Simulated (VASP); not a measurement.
# Au2S2O (Immm) in VASP: relaxation of cell and atoms with PBE

Aim: the relaxation of cell and atoms of Au2S2O with PBE.

Everything below comes from runs of VASP 6.6.1. Logs are shortened: lines on timing, memory, paths and dates and some standing lists are left out, and cuts for length are marked.

## (1) The cell of the first run

Symmetry: Immm, No. 71, orthorhombic system. Conventional cell: a = 4.462 Å, b = 5.753 Å, c = 8.384 Å, α = 90.00°, β = 90.00°, γ = 90.00°. S (site symmetry mm2) has 6 Au at 2.94 to 3.10 Å and 4 O at 3.34 to 3.35 Å and 5 S at 3.39 to 3.73 Å within 3.9 Å. Within 3.5 Å of Au (site symmetry m2m) lie 2 Au at 2.66 to 3.09 Å and 2 O at 2.71 Å and 6 S at 2.94 to 3.10 Å. Within 3.6 Å of O (site symmetry mmm) lie 4 Au at 2.71 Å and 8 S at 3.34 to 3.35 Å.

The cell was generated, and may not be a known phase.

## (2) Relaxation of cell and atoms, PBE

The input, INCAR:

```
SYSTEM = Au2S2O
PREC = Accurate
ENCUT = 600
EDIFF = 1E-7
ISMEAR = 0
SIGMA = 0.15
LREAL = .False.
LASPH = .True.
NELM = 120
ALGO = Normal
ISIF = 3
LWAVE = .False.
LCHARG = .False.
GGA = PE
IBRION = 2
NSW = 36
EDIFFG = -0.08
GGA_COMPAT = .False.
NELMIN = 4
```

The input, KPOINTS:

```
Automatic mesh
0
Gamma
  3 3 3
  0 0 0
```

The input, POSCAR:

```
Au2S2O
1.0
   -2.2307998000      2.8764049400      4.1921249400
    2.2307998000     -2.8764049400      4.1921249400
    2.2307998000      2.8764049400     -4.1921249400
S Au O
2 2 1
Direct
    0.7022091800      0.2022091800      0.5000000000
    0.2977908200      0.7977908200      0.5000000000
    0.7311915800      0.5000000000      0.2311915800
    0.2688084200      0.5000000000      0.7688084200
    0.0000000000      0.0000000000      0.0000000000
```

Potentials or basis: VASP PAW PBE potentials, release 64 (S, Au, O).

Run with:

```sh
cat potpaw_PBE.64/S/POTCAR potpaw_PBE.64/Au/POTCAR potpaw_PBE.64/O/POTCAR > POTCAR
mpirun -np 1 vasp_std > vasp.out
```

OUTCAR:

```text
SYSTEM = Au2S2O
   PREC = Accurate
   ENCUT = 600
   EDIFF = 1E-7
   ISMEAR = 0
   LREAL = .False.
   LASPH = .True.
   NELM = 120
   ISIF = 3
   GGA = PE
   IBRION = 2
   NSW = 36
   EDIFFG = -0.08
   NELMIN = 4

 ion  position               nearest neighbor table
   1  0.702  0.202  0.500-   4 2.94   3 2.94   3 3.10   4 3.10   3 3.10   4 3.10
   2  0.298  0.798  0.500-   4 2.94   3 2.94   3 3.10   3 3.10   4 3.10   4 3.10
   3  0.731  0.500  0.231-   4 2.66   5 2.71   5 2.71   2 2.94   1 2.94   4 3.09   1 3.10   1 3.10
                             2 3.10   2 3.10
   4  0.269  0.500  0.769-   3 2.66   5 2.71   5 2.71   2 2.94   1 2.94   3 3.09   2 3.10   1 3.10
                             2 3.10   1 3.10
   5  0.000  0.000  0.000-   4 2.71   3 2.71   4 2.71   3 2.71

  LATTYP: Found a body centered orthorhombic cell.
 ALAT       =     4.4615996000
 B/A-ratio  =     1.2894052348
 C/A-ratio  =     1.8792026698

  Lattice vectors:

 A1 = (  -2.2307998000,   2.8764049400,   4.1921249400)
 A2 = (   2.2307998000,  -2.8764049400,   4.1921249400)
 A3 = (   2.2307998000,   2.8764049400,  -4.1921249400)

Analysis of symmetry for initial positions (statically):
=====================================================================
 Subroutine PRICEL returns:
 Original cell was already a primitive cell.

 Routine SETGRP: Setting up the symmetry group for a
 body centered orthorhombic supercell.

 Subroutine GETGRP returns: Found  8 space group operations
 (whereof  8 operations were pure point group operations)
 out of a pool of  8 trial point group operations.

The static configuration has the point symmetry D_2h.

Analysis of symmetry for dynamics (positions and initial velocities):
=====================================================================
 Subroutine PRICEL returns:
 Original cell was already a primitive cell.

 Routine SETGRP: Setting up the symmetry group for a
 body centered orthorhombic supercell.

 Subroutine GETGRP returns: Found  8 space group operations
 (whereof  8 operations were pure point group operations)
 out of a pool of  8 trial point group operations.

The dynamic configuration has the point symmetry D_2h.

 Subroutine INISYM returns: Found  8 space group operations
 (whereof  8 operations are pure point group operations),
 and found     1 'primitive' translations

----------------------------------------------------------------------------------------

                                     Primitive cell

  volume of cell :     107.5982

  direct lattice vectors                    reciprocal lattice vectors
    -2.230799800  2.876404940  4.192124940     0.000000000  0.173828098  0.119271254
     2.230799800 -2.876404940  4.192124940     0.224134860  0.000000000  0.119271254
     2.230799800  2.876404940 -4.192124940     0.224134860  0.173828098  0.000000000

  length of vectors
     5.551944222  5.551944222  5.551944222     0.210812333  0.253893811  0.283641751

  position of ions in fractional coordinates (direct lattice)
     0.702209180  0.202209180  0.500000000
     0.297790820  0.797790820  0.500000000
     0.731191580  0.500000000  0.231191580
     0.268808420  0.500000000  0.768808420
     0.000000000  0.000000000  0.000000000

  ion indices of the primitive-cell ions
   primitive index   ion index
                 1           1
                 2           2
                 3           3
                 4           4
                 5           5

----------------------------------------------------------------------------------------

 KPOINTS: Automatic mesh

Automatic generation of k-mesh.
 Grid dimensions read from file:
 generate k-points for:    3    3    3

 Generating k-lattice:

  Cartesian coordinates                     Fractional coordinates (reciprocal lattice)
     0.000000000  0.057942699  0.039757085     0.333333333  0.000000000  0.000000000
     0.074711620  0.000000000  0.039757085     0.000000000  0.333333333  0.000000000
     0.074711620  0.057942699  0.000000000     0.000000000  0.000000000  0.333333333

  Length of vectors
     0.070270778  0.084631270  0.094547250

  Shift w.r.t. Gamma in fractional coordinates (k-lattice)
     0.000000000  0.000000000  0.000000000

 Subroutine IBZKPT returns following result:
 ===========================================

 Found      8 irreducible k-points:

 Following reciprocal coordinates:
            Coordinates               Weight
  0.000000  0.000000  0.000000      1.000000
  0.333333  0.000000  0.000000      4.000000
  0.000000  0.333333 -0.000000      4.000000
  0.333333  0.333333 -0.000000      8.000000
 -0.333333  0.333333 -0.000000      4.000000
 -0.333333  0.333333  0.333333      2.000000
  0.333333 -0.333333  0.333333      2.000000
 -0.333333 -0.333333  0.333333      2.000000
   k-points           NKPTS =      8   k-points in BZ     NKDIM =      8   number of bands    NBANDS=     24
   number of dos      NEDOS =    301   number of ions     NIONS =      5
   total plane-waves  NPLWV = 110592
   dimension x,y,z NGX =    48 NGY =   48 NGZ =   48
   dimension x,y,z NGXF=    96 NGYF=   96 NGZF=   96
   ions per type =               2   2   1
   NGX,Y,Z   is equivalent  to a cutoff of  14.37, 14.37, 14.37 a.u.
   NGXF,Y,Z  is equivalent  to a cutoff of  28.75, 28.75, 28.75 a.u.
 SYSTEM =  Au2S2O
   PREC   = accura    normal or accurate (medium, high low for compatibility)
   ISTART =      0    job   : 0-new  1-cont  2-samecut
   ICHARG =      2    charge: 1-file 2-atom 10-const
   ISPIN  =      1    spin polarized calculation?
   LNONCOLLINEAR =      F non collinear calculations
   LSORBIT =      F    spin-orbit coupling
   LASPH  =      T    aspherical Exc in radial PAW
   ENCUT  =  600.0 eV  44.10 Ry    6.64 a.u.  11.09 11.09 11.09*2*pi/ulx,y,z
   NELM   =    120;   NELMIN=  4; NELMDL= -5     # of ELM steps
   EDIFF  = 0.1E-06   stopping-criterion for ELM
   LREAL  =      F    real-space projection
   EDIFFG = -.8E-01   stopping-criterion for IOM
   NSW    =     36    number of steps for IOM
   IBRION =      2    ionic relax: 0-MD 1-quasi-New 2-CG
   NFREE  =      1    steps in history (QN), initial steepest desc. (CG)
   ISIF   =      3    stress and relaxation
   ISYM   =      2    0-nonsym 1-usesym 2-fastsym
   POTIM  = 0.5000    time-step for ionic-motion
   TEBEG  =    0.0;   TEEND  =   0.0 temperature during run
   PSTRESS=    0.0 pullay stress
   NELECT =      40.0000    total number of electrons
   NUPDOWN=      -1.0000    fix difference up-down
   EMIN   =  10.00;   EMAX   =-10.00  energy-range for DOS
   EFERMI =   0.00;   METHOD = LEGACY
   ISMEAR =     0;   SIGMA  =   0.15  broadening in eV -4-tet -1-fermi 0-gaus
   EFERMI_NEDOS =   21; number of points for ismear=-14 and -15
   IALGO  =     38    algorithm
   IMIX   =      4    mixing-type and parameters
     AMIX     =   0.40;   BMIX     =  1.00
     AMIX_MAG =   1.60;   BMIX_MAG =  1.00
  volume/ion in A,a.u.               =      21.52       145.22
  Fermi-wavevector in a.u.,A,eV,Ry     =   1.177136  2.224464 18.852893  1.385649
  Thomas-Fermi vector in A             =   2.313488
   LORBIT       =      0    0 simple, 1 ext, 2 COOP (PROOUT), +10 PAW based schemes
   GGA     = PE    functional components
   LHFCALC =     F    Hartree Fock is set to
   AEXX    =    0.0000 exact exchange contribution
   IVDW    =     0    specifies the selected vdW correction
   LEPSILON=     F    determine dielectric tensor
   LRPA    =     F    only Hartree local field effects (RPA)
 conjugate gradient relaxation of ions
 non-spin polarized calculation
 Gauss-broadening in eV      SIGMA  =   0.15
  energy-cutoff  :      600.00
  volume of cell :      107.60
 maximum number of plane-waves:      3611
 NGX is ok and might be reduce to    48

--------------------------------------- Ionic step        1  -------------------------------------------

 number of electron      39.9999998 magnetization

 Free energy of the ion-electron system (eV)
  ---------------------------------------------------
  ext. energy  EPLUGINS =         0.00000000
  ---------------------------------------------------
  free energy    TOTEN  =       -13.83477117 eV

  energy without entropy =      -13.69518020  energy(sigma->0) =      -13.76497569

 E-fermi :   2.7339     XC(G=0):  -9.8642

 val. band max:        2.7212217032   @ k =   0.0000   0.0000   0.0000
 cond. band min:       2.7496281356   @ k =   0.3333   0.0000   0.0000
 fundamental gap:      0.0284064324
 Fermi energy:         2.7339429574

 k-point     1 :       0.0000    0.0000    0.0000
  band No.  band energies     occupation
      1     -13.0490      2.00000
      2      -9.3919      2.00000
      3      -8.5063      2.00000
      4      -2.0191      2.00000
      5      -1.5692      2.00000
      6      -1.1553      2.00000
[... 315 lines left out ...]
  FREE ENERGIE OF THE ION-ELECTRON SYSTEM (eV)
  ---------------------------------------------------
  free  energy   TOTEN  =       -15.7873952220 eV

  energy  without entropy=      -15.7071818711  energy(sigma->0) =      -15.74728855

[... ionic steps 4 to 9 ...]

--------------------------------------- Ionic step       10  -------------------------------------------

 number of electron      39.9999999 magnetization

------------------------ aborting loop because EDIFF is reached ----------------------------------------

  FORCE on cell =-STRESS in cart. coord.  units (eV):
  Direction    XX          YY          ZZ          XY          YZ          ZX
  --------------------------------------------------------------------------------------
  -------------------------------------------------------------------------------------
  Total       -0.2352940     -0.2801435      0.2484024     -0.0000000      0.0000000      0.0000000
  in kB       -4.7730537     -5.6828476      5.0389636     -0.0000000      0.0000000      0.0000000
  external PRESSURE =      -1.8056459 kB  Pullay stress =       0.0000000 kB
[... 63 lines left out ...]
  energy  without entropy=      -16.3159279803  energy(sigma->0) =      -16.35368591

--------------------------------------- Ionic step       12  -------------------------------------------

 number of electron      40.0000000 magnetization

 Free energy of the ion-electron system (eV)
  ---------------------------------------------------
  ext. energy  EPLUGINS =         0.00000000
  ---------------------------------------------------
  free energy    TOTEN  =       -16.39642177 eV

  energy without entropy =      -16.32160833  energy(sigma->0) =      -16.35901505

 E-fermi :   6.9685     XC(G=0): -11.4993

 val. band max:        6.9263254630   @ k =  -0.3333  -0.3333   0.3333
 cond. band min:       6.9811318562   @ k =  -0.3333   0.3333   0.3333
 fundamental gap:      0.0548063932
 Fermi energy:         6.9685293990

 k-point     1 :       0.0000    0.0000    0.0000
  band No.  band energies     occupation
      1     -10.7589      2.00000
      2      -6.9287      2.00000
      3      -5.8099      2.00000
      4       0.8375      2.00000
      5       0.9363      2.00000
      6       1.0271      2.00000
[... 237 lines left out ...]
  FREE ENERGIE OF THE ION-ELECTRON SYSTEM (eV)
  ---------------------------------------------------
  free  energy   TOTEN  =       -16.3964217724 eV

  energy  without entropy=      -16.3216083276  energy(sigma->0) =      -16.35901505

 reached required accuracy - stopping structural energy minimisation
```

Run time: 8.9 min. Hardware: 1 thread of Intel Xeon (Emerald Rapids), shared host; peak memory 0.36 GiB.

What came out:

```yaml
Free_energy: -16.3964 eV
Relaxed_volume: 15.73 Å³/atom
Relaxed_cell: a = 5.124 Å, b = 5.124 Å, c = 5.124 Å, α = 140.97°, β = 105.47°, γ = 87.50°
Space_group_after_relaxing_to_0.1_Å: Immm (No. 71)
Energy_gained_by_relaxing: 512.3 meV/atom
Ionic_steps: 12
Pressure_after_relaxing: 0.2 GPa
Largest_force_after_relaxing: 0.060 eV/Å
Band_gap_on_the_k_mesh: zero (bands 20 and 21 overlap by 0.22 eV)
```

Forces on the atoms (eV/Å):
```
S    0.000  0.000  0.048
S    0.000  0.000 -0.048
Au   0.000  0.060  0.000
Au   0.000 -0.060  0.000
O    0.000  0.000  0.000
```

Stress tensor (GPa, compression positive):
```
0.22 0.00 0.00
0.00 0.23 0.00
0.00 0.00 0.14
```

Step by step:
```tsv
step	energy change (eV)	largest force (eV/Å)	pressure (GPa)	volume (Å³)
1	0.0000	1.2745	-13.45	107.60
2	-1.9168	0.7987	-1.22	81.78
3	-1.9526	0.5668	2.64	78.99
4	-2.2924	0.7109	3.45	77.77
5	-2.3508	1.1791	5.19	76.82
6	-2.4675	0.2514	-4.58	82.77
7	-2.4911	0.4514	-2.13	80.89
8	-2.5357	0.2493	-0.39	79.31
9	-2.5429	0.2045	0.75	78.44
10	-2.5538	0.1697	-0.18	78.98
11	-2.5567	0.1299	-0.92	79.44
12	-2.5617	0.0601	0.20	78.63
```

Final structure:
```
S Au O
1.0
    -1.71180    3.10251    3.70120
     1.71180   -3.10251    3.70120
     1.71180    3.10251   -3.70120
S Au O
2 2 1
Direct
  0.70802 0.20802 0.50000
  0.29198 0.79198 0.50000
  0.73441 0.50000 0.23441
  0.26559 0.50000 0.76559
  0.00000 0.00000 0.00000
```

Levels at points of the mesh, in eV from the Fermi level:
```tsv
k point	band 17	band 18	band 19	band 20	band 21	band 22	band 23	band 24
(0.00, 0.00, 0.00)	-2.13	-1.73	-0.92	-0.20	0.45	0.47	0.74	2.91
```

Caveat: the k points lie up to 0.67 Å⁻¹ apart in the final cell; the volume moved by over 15 % at a fixed basis, so the end points are rough; spin-orbit coupling is left out, which moves the levels of the heavy elements; the relaxation stopped at a loose force limit of 0.08 eV/Å, so its end isn't a converged minimum.

The gap in the log of VASP goes by the Fermi energy; the results here count the filled bands.